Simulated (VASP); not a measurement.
# ZnSe (F-43m) in VASP: single point with LDA

Aim: the single point of ZnSe with LDA.

All numbers are computed with VASP 6.6.1; they aren't measurements. Logs are shortened: lines on timing, memory, paths and dates and some standing lists are left out, and cuts for length are marked.

### 1 The cell of the first run

The structure is cubic, space group F-43m (No. 216). Conventional cell: a = 5.567 Å, b = 5.567 Å, c = 5.567 Å, α = 90.00°, β = 90.00°, γ = 90.00°. Zn (site symmetry -43m) has 4 Se at 2.41 Å within 3.2 Å. Se (site symmetry -43m) has 4 Zn at 2.41 Å within 3.2 Å.

### 2 Single point, LDA

The input, INCAR:

```
SYSTEM = ZnSe
ALGO     = Normal         ! electronic algorithm
EDIFF    = 1E-6           ! SCF threshold, eV
ENCUT    = 500            ! plane-wave cutoff, eV
GGA      = CA             ! functional
GGA_COMPAT= .FALSE.      
ISIF     = 2              ! what is computed and relaxed
ISMEAR   = 0              ! smearing method
LASPH    = .TRUE.         ! aspherical terms in the spheres
LCHARG   = .FALSE.        ! write CHGCAR
LREAL    = .FALSE.        ! projectors in reciprocal space
LWAVE    = .FALSE.        ! write WAVECAR
NBANDS   = 16             ! bands
NELM     = 120            ! most SCF steps
PREC     = Accurate       ! precision mode
SIGMA    = 0.02           ! smearing width, eV
```

The input, KPOINTS:

```
k-points
0
G
  8 8 8
  0 0 0
```

The input, POSCAR:

```
ZnSe
1.0
    0.0000000000      2.7836602963      2.7836602963
    2.7836602963      0.0000000000      2.7836602963
    2.7836602963      2.7836602963      0.0000000000
Zn Se
1 1
Direct
    0.0000000000      0.0000000000      0.0000000000
    0.2500000000      0.2500000000      0.2500000000
```

Potentials or basis: VASP PAW LDA potentials, release 64 (Zn, Se).

Started as:

```sh
$ cat potpaw_LDA.64/Zn/POTCAR potpaw_LDA.64/Se/POTCAR > POTCAR
$ mpirun -np 1 vasp_std > vasp.out
```

OUTCAR:

```text
SYSTEM = ZnSe
   EDIFF = 1E-6
   ENCUT = 500
   GGA = CA
   ISIF = 2
   ISMEAR = 0
   LASPH = .TRUE.
   LREAL = .FALSE.
   NELM = 120
   PREC = Accurate

 ion  position               nearest neighbor table
   1  0.000  0.000  0.000-   2 2.41   2 2.41   2 2.41   2 2.41
   2  0.250  0.250  0.250-   1 2.41   1 2.41   1 2.41   1 2.41

  LATTYP: Found a face centered cubic cell.
 ALAT       =     5.5673205926

  Lattice vectors:

 A1 = (   0.0000000000,   2.7836602963,   2.7836602963)
 A2 = (   2.7836602963,   0.0000000000,   2.7836602963)
 A3 = (   2.7836602963,   2.7836602963,   0.0000000000)

Analysis of symmetry for initial positions (statically):
=====================================================================
 Subroutine PRICEL returns:
 Original cell was already a primitive cell.

 Routine SETGRP: Setting up the symmetry group for a
 face centered cubic supercell.

 Subroutine GETGRP returns: Found 24 space group operations
 (whereof 24 operations were pure point group operations)
 out of a pool of 48 trial point group operations.

The static configuration has the point symmetry T_d .

Analysis of symmetry for dynamics (positions and initial velocities):
=====================================================================
 Subroutine PRICEL returns:
 Original cell was already a primitive cell.

 Routine SETGRP: Setting up the symmetry group for a
 face centered cubic supercell.

 Subroutine GETGRP returns: Found 24 space group operations
 (whereof 24 operations were pure point group operations)
 out of a pool of 48 trial point group operations.

The dynamic configuration has the point symmetry T_d .

 Subroutine INISYM returns: Found 24 space group operations
 (whereof 24 operations are pure point group operations),
 and found     1 'primitive' translations

----------------------------------------------------------------------------------------

                                     Primitive cell

  volume of cell :      43.1399

  direct lattice vectors                    reciprocal lattice vectors
     0.000000000  2.783660296  2.783660296    -0.179619618  0.179619618  0.179619618
     2.783660296  0.000000000  2.783660296     0.179619618 -0.179619618  0.179619618
     2.783660296  2.783660296  0.000000000     0.179619618  0.179619618 -0.179619618

  length of vectors
     3.936690144  3.936690144  3.936690144     0.311110305  0.311110305  0.311110305

  position of ions in fractional coordinates (direct lattice)
     0.000000000  0.000000000  0.000000000
     0.250000000  0.250000000  0.250000000

  ion indices of the primitive-cell ions
   primitive index   ion index
                 1           1
                 2           2

----------------------------------------------------------------------------------------

 KPOINTS: k-points

Automatic generation of k-mesh.
 Grid dimensions read from file:
 generate k-points for:    8    8    8

 Generating k-lattice:

  Cartesian coordinates                     Fractional coordinates (reciprocal lattice)
    -0.022452452  0.022452452  0.022452452     0.125000000  0.000000000  0.000000000
     0.022452452 -0.022452452  0.022452452     0.000000000  0.125000000  0.000000000
     0.022452452  0.022452452 -0.022452452     0.000000000  0.000000000  0.125000000

  Length of vectors
     0.038888788  0.038888788  0.038888788

  Shift w.r.t. Gamma in fractional coordinates (k-lattice)
     0.000000000  0.000000000  0.000000000

 Subroutine IBZKPT returns following result:
 ===========================================

 Found     29 irreducible k-points:

 Following reciprocal coordinates:
            Coordinates               Weight
  0.000000  0.000000  0.000000      1.000000
  0.125000  0.000000  0.000000      8.000000
  0.250000  0.000000  0.000000      8.000000
  0.375000  0.000000  0.000000      8.000000
  0.500000  0.000000  0.000000      4.000000
  0.125000  0.125000  0.000000      6.000000
[... 16 lines left out ...]
  0.500000  0.250000  0.125000     48.000000
 -0.375000  0.250000  0.125000     24.000000
 [... further k-points ...]
   k-points           NKPTS =     29   k-points in BZ     NKDIM =     29   number of bands    NBANDS=     16
   number of dos      NEDOS =    301   number of ions     NIONS =      2
   total plane-waves  NPLWV =  27000
   dimension x,y,z NGX =    30 NGY =   30 NGZ =   30
   dimension x,y,z NGXF=    60 NGYF=   60 NGZF=   60
   ions per type =               1   1
   NGX,Y,Z   is equivalent  to a cutoff of  12.67, 12.67, 12.67 a.u.
   NGXF,Y,Z  is equivalent  to a cutoff of  25.34, 25.34, 25.34 a.u.
 SYSTEM =  ZnSe
   PREC   = accura    normal or accurate (medium, high low for compatibility)
   ISTART =      0    job   : 0-new  1-cont  2-samecut
   ICHARG =      2    charge: 1-file 2-atom 10-const
   ISPIN  =      1    spin polarized calculation?
   LNONCOLLINEAR =      F non collinear calculations
   LSORBIT =      F    spin-orbit coupling
   LASPH  =      T    aspherical Exc in radial PAW
   ENCUT  =  500.0 eV  36.75 Ry    6.06 a.u.   7.18  7.18  7.18*2*pi/ulx,y,z
   NELM   =    120;   NELMIN=  2; NELMDL= -5     # of ELM steps
   EDIFF  = 0.1E-05   stopping-criterion for ELM
   LREAL  =      F    real-space projection
   EDIFFG = 0.1E-04   stopping-criterion for IOM
   NSW    =      0    number of steps for IOM
   IBRION =     -1    ionic relax: 0-MD 1-quasi-New 2-CG
   NFREE  =      0    steps in history (QN), initial steepest desc. (CG)
   ISIF   =      2    stress and relaxation
   ISYM   =      2    0-nonsym 1-usesym 2-fastsym
   POTIM  = 0.5000    time-step for ionic-motion
   TEBEG  =    0.0;   TEEND  =   0.0 temperature during run
   PSTRESS=    0.0 pullay stress
   NELECT =      18.0000    total number of electrons
   NUPDOWN=      -1.0000    fix difference up-down
   EMIN   =  10.00;   EMAX   =-10.00  energy-range for DOS
   EFERMI =   0.00;   METHOD = LEGACY
   ISMEAR =     0;   SIGMA  =   0.02  broadening in eV -4-tet -1-fermi 0-gaus
   EFERMI_NEDOS =   21; number of points for ismear=-14 and -15
   IALGO  =     38    algorithm
   IMIX   =      4    mixing-type and parameters
     AMIX     =   0.40;   BMIX     =  1.00
     AMIX_MAG =   1.60;   BMIX_MAG =  1.00
  volume/ion in A,a.u.               =      21.57       145.56
  Fermi-wavevector in a.u.,A,eV,Ry     =   1.223318  2.311736 20.361219  1.496507
  Thomas-Fermi vector in A             =   2.358433
   LORBIT       =      0    0 simple, 1 ext, 2 COOP (PROOUT), +10 PAW based schemes
   GGA     = CA    functional components
   LHFCALC =     F    Hartree Fock is set to
   AEXX    =    0.0000 exact exchange contribution
   IVDW    =     0    specifies the selected vdW correction
   LEPSILON=     F    determine dielectric tensor
   LRPA    =     F    only Hartree local field effects (RPA)
 non-spin polarized calculation
 Gauss-broadening in eV      SIGMA  =   0.02
  energy-cutoff  :      500.00
  volume of cell :       43.14
 maximum number of plane-waves:      1108
 NGX is ok and might be reduce to    30

 number of electron      17.9999987 magnetization

 Free energy of the ion-electron system (eV)
  ---------------------------------------------------
  ext. energy  EPLUGINS =         0.00000000
  ---------------------------------------------------
  free energy    TOTEN  =        -7.37165680 eV

  energy without entropy =       -7.37165680  energy(sigma->0) =       -7.37165680

 E-fermi :   2.1093     XC(G=0):  -9.9385

 val. band max:        1.9930538131   @ k =   0.0000   0.0000   0.0000
 cond. band min:       3.2832719894   @ k =   0.0000   0.0000   0.0000
 fundamental gap:      1.2902181763
 Fermi energy:         2.1093475530

 k-point     1 :       0.0000    0.0000    0.0000
  band No.  band energies     occupation
      1     -11.6545      2.00000
      2      -4.8932      2.00000
      3      -4.8932      2.00000
      4      -4.8932      2.00000
      5      -4.4845      2.00000
      6      -4.4845      2.00000
[... 8 lines left out ...]
     15      13.5841      0.00000
     16      13.5841      0.00000

 k-point     2 :       0.1250    0.0000    0.0000
  band No.  band energies     occupation
      1     -11.5425      2.00000
      2      -4.8894      2.00000
      3      -4.8757      2.00000
      4      -4.8757      2.00000
      5      -4.4863      2.00000
      6      -4.4863      2.00000
[... 8 lines left out ...]
     15      12.6948      0.00000
     16      12.7399      0.00000

 k-point     3 :       0.2500    0.0000    0.0000
  band No.  band energies     occupation
      1     -11.2498      2.00000
      2      -4.8390      2.00000
      3      -4.8372      2.00000
      4      -4.8372      2.00000
      5      -4.4848      2.00000
      6      -4.4848      2.00000
[... 8 lines left out ...]
     15      12.4434      0.00000
     16      12.5644      0.00000

 k-point     4 :       0.3750    0.0000    0.0000
  band No.  band energies     occupation
      1     -10.9174      2.00000
      2      -4.8068      2.00000
      3      -4.8068      2.00000
      4      -4.6342      2.00000
      5      -4.4727      2.00000
      6      -4.4727      2.00000
[... 8 lines left out ...]
     15      13.6273      0.00000
     16      13.6273      0.00000

 k-point     5 :       0.5000    0.0000    0.0000
  band No.  band energies     occupation
      1     -10.7646      2.00000
      2      -4.7973      2.00000
      3      -4.7973      2.00000
      4      -4.4638      2.00000
      5      -4.4638      2.00000
      6      -4.3049      2.00000
[... 8 lines left out ...]
     15      15.2691      0.00000
     16      15.2691      0.00000

 k-point     6 :       0.1250    0.1250    0.0000
  band No.  band energies     occupation
      1     -11.5051      2.00000
      2      -4.9067      2.00000
      3      -4.8604      2.00000
      4      -4.8604      2.00000
      5      -4.4979      2.00000
      6      -4.4765      2.00000
[... 8 lines left out ...]
     15      13.2411      0.00000
     16      13.8109      0.00000
[... 267 lines left out ...]
 k-point    21 :       0.5000    0.5000    0.0000
  band No.  band energies     occupation
      1     -10.4613      2.00000
      2      -4.8887      2.00000
      3      -4.6116      2.00000
      4      -4.6116      2.00000
      5      -4.4298      2.00000
      6      -4.2833      2.00000
[... 8 lines left out ...]
     15      16.1479      0.00000
     16      16.6200      0.00000

 k-point    22 :       0.3750    0.2500    0.1250
  band No.  band energies     occupation
      1     -11.0198      2.00000
      2      -4.8601      2.00000
      3      -4.7820      2.00000
      4      -4.7555      2.00000
      5      -4.5023      2.00000
      6      -4.4565      2.00000
[... 8 lines left out ...]
     15      14.3656      0.00000
     16      15.5446      0.00000

 k-point    23 :       0.5000    0.2500    0.1250
  band No.  band energies     occupation
      1     -10.7411      2.00000
      2      -4.7942      2.00000
      3      -4.7559      2.00000
      4      -4.6222      2.00000
      5      -4.4719      2.00000
      6      -4.4153      2.00000
[... 8 lines left out ...]
     15      14.6839      0.00000
     16      15.7703      0.00000

 k-point    24 :      -0.3750    0.2500    0.1250
  band No.  band energies     occupation
      1     -10.6162      2.00000
      2      -4.7842      2.00000
      3      -4.7390      2.00000
      4      -4.5255      2.00000
      5      -4.4774      2.00000
      6      -4.2454      2.00000
[... 8 lines left out ...]
     15      14.7919      0.00000
     16      15.6729      0.00000

 [... further k-points ...]

------------------------ aborting loop because EDIFF is reached ----------------------------------------

  FORCE on cell =-STRESS in cart. coord.  units (eV):
  Direction    XX          YY          ZZ          XY          YZ          ZX
  --------------------------------------------------------------------------------------
  -------------------------------------------------------------------------------------
  Total        0.1001213      0.1001213      0.1001213      0.0000000      0.0000000     -0.0000000
  in kB        3.7184179      3.7184179      3.7184179      0.0000000      0.0000000     -0.0000000
  external PRESSURE =       3.7184179 kB  Pullay stress =       0.0000000 kB

 VOLUME and BASIS-vectors are now :
 -----------------------------------------------------------------------------
  energy-cutoff  :      500.00
  volume of cell :       43.14
      direct lattice vectors                 reciprocal lattice vectors
     0.000000000  2.783660296  2.783660296    -0.179619618  0.179619618  0.179619618
     2.783660296  0.000000000  2.783660296     0.179619618 -0.179619618  0.179619618
     2.783660296  2.783660296  0.000000000     0.179619618  0.179619618 -0.179619618

 POSITION                                       TOTAL-FORCE (eV/Angst)
 -----------------------------------------------------------------------------------
      0.00000      0.00000      0.00000        -0.000000     -0.000000     -0.000000
      1.39183      1.39183      1.39183         0.000000      0.000000      0.000000
 -----------------------------------------------------------------------------------
    total drift:                               -0.000000     -0.000000      0.000000

  FREE ENERGIE OF THE ION-ELECTRON SYSTEM (eV)
  ---------------------------------------------------
  free  energy   TOTEN  =        -7.3716568021 eV

  energy  without entropy=       -7.3716568021  energy(sigma->0) =       -7.37165680
```

It took 14 s on 1 thread of Intel Xeon 8481C, shared host; peak memory 0.15 GiB.

Results:

- Free energy: -7.3717 eV
- Pressure: 0.4 GPa
- Band gap on the k mesh: 1.29 eV
